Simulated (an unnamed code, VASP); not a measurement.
## Two plane-wave programs on AlIn3As4

Contents of INCAR:

```
PREC     = Accurate       # precision mode
ENCUT    = 600            # plane-wave cutoff, eV
EDIFF    = 1E-6           # SCF threshold, eV
ISMEAR   = 0              # smearing method
SIGMA    = 0.1            # smearing width, eV
LREAL    = F              # projectors in reciprocal space
LASPH    = T              # aspherical terms in the spheres
NELM     = 60             # most SCF steps
ALGO     = Normal         # electronic algorithm
ISIF     = 3              # what is computed and relaxed
LWAVE    = F              # write WAVECAR
LCHARG   = F              # write CHGCAR
GGA      = PE             # functional
IBRION   = 2              # ionic algorithm
NSW      = 90             # ionic steps
EDIFFG   = -0.04          # ionic threshold
```

The input KPOINTS:

```
regular mesh
0
Gamma
  4 4 4
```

Contents of POSCAR:

```
AlIn3As4
1.0
   -2.8624136000      2.8624136000      5.7248272000
    2.8624136000     -2.8624136000      5.7248272000
    2.8624136000      2.8624136000     -5.7248272000
Al In As
1 3 4
Direct
    0.5000000000      0.5000000000      0.0000000000
    0.7500000000      0.2500000000      0.5000000000
    0.2500000000      0.7500000000      0.5000000000
    0.0000000000      0.0000000000      0.0000000000
    0.8750000000      0.3750000000      0.0000000000
    0.3750000000      0.8750000000      0.0000000000
    0.1250000000      0.1250000000      0.5000000000
    0.6250000000      0.6250000000      0.5000000000
```

Input for the unnamed code:

```yaml
crystal:
  lattice:
    - [-2.8624136, 2.8624136, 5.7248272]
    - [2.8624136, -2.8624136, 5.7248272]
    - [2.8624136, 2.8624136, -5.7248272]
  atoms:
    - { symbol: Al, position: [0.5, 0.5, 0.0] }
    - { symbol: In, position: [0.75, 0.25, 0.5] }
    - { symbol: In, position: [0.25, 0.75, 0.5] }
    - { symbol: In, position: [0.0, 0.0, 0.0] }
    - { symbol: As, position: [0.875, 0.375, 0.0] }
    - { symbol: As, position: [0.375, 0.875, 0.0] }
    - { symbol: As, position: [0.125, 0.125, 0.5] }
    - { symbol: As, position: [0.625, 0.625, 0.5] }
basis:
  ecutwfc: 420
kpoints:
  mp_grid: { grid: [4, 4, 4] }
hamiltonian:
  xc: pbe
scf:
  occupations: { method: gaussian, width: 0.1 }
  lower_state_search: "off"
output:
  forces: true
  stress: true
  eigenvalues: true
relax:
  adjacent_minimum: "off"
  f_tol: 0.04
  max_steps: 70
  cell: { stress_tol: 0.4 }
```

Alike in both runs: task relaxation of cell and atoms; functional PBE; k mesh 4 × 4 × 4; occupations gaussian, width 0.1 eV; no spin polarisation.

```csv
,VASP,unnamed code
version,VASP 6.6.1,unnamed code
potentials or method,"VASP PAW PBE potentials, release 64 (Al, In_d, As), cutoff 600 eV","scalar-relativistic, plane waves, PAW"
valence electrons in the cell,62,102
```

```csv
,VASP,unnamed code,unnamed code less VASP
"gap on the k mesh at the Fermi level, each at its own relaxed structure (eV)",none,none,-
relaxed volume (Å³/atom),27.98,27.86,-0.121
relaxed cell length with the largest relative difference (Å),7.434,7.423,-0.0112
```

A gap of «none» marks a metal or a gap that the smearing closes. VASP's potentials hold 62 valence electrons a cell and the unnamed code's 102, so a difference there can come from the potentials and not from the codes.

The k mesh is coarse, so the values compare programs but aren't converged. Noted on VASP's run: the volume moved by over 15 %.

Cost of the runs:

- unnamed code: 129 s of wall time on 1 thread of an Intel Xeon at 2.5 GHz (Skylake/Cascade Lake), started by `dft run input.yaml --threads 1 --pin off --max-ram 2560MiB --backend cpu --events-out ev --progress --plain --runs-dir out`.

Each run was timed once on a host shared with other jobs, which can slow it. The unnamed code's time covers its whole relaxation, of 5 steps. The unnamed code was a development build. These times show the scale of the cost.
